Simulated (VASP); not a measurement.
Crystal: TaAs.

```
CELL_PARAMETERS angstrom
4.41398 0.00000 0.00000
0.00000 4.41398 0.00000
0.00000 0.00000 6.24231
ATOMIC_POSITIONS crystal
Ta 0.00000 0.00000 0.00000
Ta 0.50000 0.50000 0.00000
As 0.50000 0.00000 0.75000
As 0.00000 0.50000 0.25000
```

This cell differs from its parent crystal: atoms taken out.

* Program: VASP 6.6.1
* Task: relaxation of cell and atoms
* Functional: PBE
* Potentials or basis: VASP PAW PBE potentials, release 64 (Ta_pv, As)
* Cutoff: 600 eV
* k mesh: 4 × 4 × 4
* Occupations: gaussian, width 0.1 eV
* Spin: no spin polarisation

At the start: pressure -9.2 GPa; volume 30.41 Å³/atom.

**Question.** How do energy, volume and symmetry change on relaxing?

**Answer.** Over 12 steps the energy falls by 122.7 meV/atom and the volume is 26.83 Å³/atom (-11.7 %); space group P4/nmm (No. 129, to 0.1 Å) before and after.

Step by step:
```csv
step,energy change (eV),largest force (eV/Å),pressure (GPa),volume (Å³)
1,0.0000,1.2530,-9.23,121.62
2,0.7883,3.8868,24.94,93.22
3,-0.4618,0.1749,-0.58,109.66
4,-0.4629,0.2418,-0.16,109.23
5,-0.4629,0.2795,0.08,108.99
6,-0.4717,0.2250,0.05,108.76
7,-0.4881,0.0845,-0.12,108.02
8,-0.4401,0.5682,-0.63,106.42
9,-0.4898,0.0317,-0.24,107.86
10,-0.4904,0.0131,-0.29,107.69
11,-0.4883,0.1444,0.82,106.36
12,-0.4907,0.0285,0.00,107.33
```

Final structure:
```xyz
4
Lattice="4.1415 0.0000 0.0000 0.0000 4.1415 0.0000 0.0000 0.0000 6.2578" Properties=species:S:1:pos:R:3 pbc="T T T"
Ta    0.0000    0.0000    0.0000
Ta    2.0707    2.0707    0.0000
As    2.0707    4.1415    4.6555
As    0.0000    2.0707    1.6023
```

Caveat: the cell differs from its parent crystal (atoms taken out); this functional lacks dispersion, which binds layers or chains, so the pressure and a relaxed spacing across them are unreliable.

The PBE cell relaxation behind this (4 atoms in its input) needed 8.3 min of wall time on one MPI rank of AMD EPYC 7R13 (Zen 3). The command was `mpirun -np 1 vasp_std > vasp.out`. The host was shared with other jobs, which can slow a run.
